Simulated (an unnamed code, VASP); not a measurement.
One calculation of CuI, two programs

```
Cu I
1.0
     0.00000    3.01070    3.01070
     3.01070    0.00000    3.01070
     3.01070    3.01070    0.00000
Cu I
1 1
Direct
  0.25000 0.25000 0.25000
  0.00000 0.00000 0.00000
```

Alike in both runs: functional r2SCAN; k mesh 8 × 8 × 8; occupations fermi-dirac, width 0.02 eV; no spin polarisation.

The unnamed code relaxed the structure, and its values are those at the end. VASP's run is a single point on that final structure, the one shown.

|  | VASP | unnamed code |
| --- | --- | --- |
| version | VASP 6.6.1 | unnamed code |
| potentials or method | VASP PAW PBE potentials, release 64 (Cu, I) | PAW plane waves |
| plane-wave cutoff (eV) | 520 | 500 |
| valence electrons in the cell | 18 | 36 |

VASP gave:

```
gap on the k mesh at the Fermi level (eV) : 1.68
pressure (GPa)                            : 0.0
```

Which values does the unnamed code return?

gap on the k mesh at the Fermi level (eV): 1.67; pressure (GPa): 0.0.

VASP's potentials were made for PBE, not for r2SCAN. VASP's potentials hold 18 valence electrons a cell and the unnamed code's 36, so a difference there can come from the potentials and not from the codes.

Neither program's run includes spin-orbit coupling.

Cost of the runs:

|  | unnamed code | VASP |
| --- | --- | --- |
| wall time | 17 s | not given |
| run on | 2 threads | 1 core |
| processor | Arm Neoverse V2 | Intel Xeon 8481C |
| launch command | `dft run input.yaml --threads 2 --pin off --max-ram 5632MiB --backend cpu --events-out ev --progress --plain --runs-dir out` | `mpirun -np 1 vasp_std > vasp.out` |

Each time is that of a single run on a host shared with other jobs, which can slow it. The unnamed code's time covers its whole relaxation, of 3 steps. The unnamed code was a development build. These times show the scale of the cost.
